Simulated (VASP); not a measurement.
Write the native input for VASP 6.6.1 that does the following.

| Property | Result |
| --- | --- |
| Task | single point |
| Functional | r2SCAN |
| Potentials or basis | VASP PAW PBE potentials, release 64 (Ce, B, Cr_pv, C) |
| Cutoff | 520 eV |
| k mesh | 5 × 5 × 4, shifted |
| Occupations | fermi-dirac, width 0.1 eV |
| Spin | no spin polarisation |
| Dipole correction | no |
| Further INCAR settings | ALGO = Normal; EDIFF = 1e-06; NBANDS = 32 |

The system is CeCr2B2C.

```
Ce B Cr C
1.0
     3.76288    0.00000    0.00000
     0.00000    3.76288    0.00000
     0.00000    0.00000    4.95624
Ce B Cr C
1 2 2 1
Cartesian
  0.0000 0.0000 0.0000
  1.8814 1.8814 1.1102
  1.8814 1.8814 3.8460
  0.0000 1.8814 2.4781
  1.8814 0.0000 2.4781
  0.0000 0.0000 2.4781
```

These files were run (other wordings do the same):

POSCAR

```
CeCr2B2C
1.0
    3.7628760000      0.0000000000      0.0000000000
    0.0000000000      3.7628760000      0.0000000000
    0.0000000000      0.0000000000      4.9562350000
Ce B Cr C
1 2 2 1
Direct
    0.0000000000      0.0000000000      0.0000000000
    0.5000000000      0.5000000000      0.2240000000
    0.5000000000      0.5000000000      0.7760000000
    0.0000000000      0.5000000000      0.5000000000
    0.5000000000      0.0000000000      0.5000000000
    0.0000000000      0.0000000000      0.5000000000
```

INCAR.step1

```
SYSTEM = CeCr2B2C
PREC = Accurate
ENCUT = 520
ISMEAR = -1
SIGMA = 0.1
LREAL = .False.
LASPH = .True.
NELM = 100
NBANDS = 32
GGA = PE
ALGO = Normal
EDIFF = 1E-4
LWAVE = .True.
LCHARG = .False.
```

INCAR.step2

```
SYSTEM = CeCr2B2C
PREC = Accurate
ENCUT = 520
EDIFF = 1E-6
ISMEAR = -1
SIGMA = 0.1
LREAL = .False.
LASPH = .True.
NELM = 100
ALGO = Normal
ISIF = 2
LWAVE = .False.
LCHARG = .True.
METAGGA = R2SCAN
LMIXTAU = .True.
LELF = .True.
LVHAR = .True.
NBANDS = 32
ISTART = 1
```

KPOINTS

```
Automatic mesh
0
Gamma
  5 5 4
  0.5 0.5 0.5
```

Potentials or basis: VASP PAW PBE potentials, release 64 (Ce, B, Cr_pv, C).

Command:

```sh
$ cat potpaw_PBE.64/Ce/POTCAR potpaw_PBE.64/B/POTCAR potpaw_PBE.64/Cr_pv/POTCAR potpaw_PBE.64/C/POTCAR > POTCAR
$ cp INCAR.step1 INCAR
$ mpirun -np 1 vasp_std > vasp.out
$ cp INCAR.step2 INCAR
$ mpirun -np 1 vasp_std > vasp.out
```

Results of the run:

- Pressure: -0.5 GPa
- Largest force: 0.273 eV/Å
- Band gap on the k mesh: zero (bands 23 and 24 overlap by 0.19 eV)

Caveat: the PAW data sets were made with another functional, which shifts forces and pressure a little; spin-orbit coupling is left out, which moves the levels of the heavy elements; the run has no spin polarisation; semilocal functionals describe open f shells poorly, which spoils levels, moments and volumes.

Run time: 2.7 min on 1 thread of AMD EPYC 7R43 64-Core Processor (Zen 3) (shared host), peak memory 0.17 GiB.
